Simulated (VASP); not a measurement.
**WBr4F2: single point with PBE**

Crystal: WBr4F2.

```
W Br F
1.0
    -2.57573    2.57573    6.25662
     2.57573   -2.57573    6.25662
     2.57573    2.57573   -6.25662
W Br F
1 4 2
Direct
  0.00000 0.00000 0.00000
  0.80982 0.80982 0.00000
  0.19018 0.19018 0.00000
  0.00000 0.50000 0.50000
  0.50000 0.00000 0.50000
  0.25000 0.75000 0.50000
  0.75000 0.25000 0.50000
```

The cell was generated, and may not be a known phase.

| Item | Value |
| --- | --- |
| Program | VASP 6.6.1 |
| Task | single point |
| Functional | PBE |
| Potentials or basis | VASP PAW PBE potentials, release 64 (W_sv, Br, F) |
| Cutoff | 600 eV |
| k mesh | 3 × 3 × 3 |
| Occupations | gaussian, width 0.15 eV |
| Spin | no spin polarisation |

```
Pressure               : 0.0 GPa
Largest force          : 0.014 eV/Å
Band gap on the k mesh : zero (bands 28 and 29 overlap by 0.26 eV)
```

Forces in eV/Å, atoms in the order of the input:
```
W    0.000  0.000  0.000
Br   0.000  0.000 -0.014
Br   0.000  0.000  0.014
Br   0.000  0.000  0.000
Br   0.000  0.000  0.000
F    0.000  0.000  0.000
F    0.000  0.000  0.000
```

Stress tensor (GPa, compression positive):
```
-0.18  0.00  0.00
 0.00 -0.18  0.00
 0.00  0.00  0.40
```

Levels at points of the mesh, in eV from the Fermi level:
| k point | band 26 | band 27 | band 28 | band 29 | band 30 | band 31 |
| --- | --- | --- | --- | --- | --- | --- |
| (0.00, 0.00, 0.00) | -1.37 | -0.98 | -0.20 | -0.20 | -0.14 | 0.64 |

Wall time 2.4 min on 1 thread of Intel Xeon 8481C, on a shared host, peak memory 0.5 GiB.

Caveat: the k points lie up to 0.44 Å⁻¹ apart; spin-orbit coupling is left out, which moves the levels of the heavy elements.
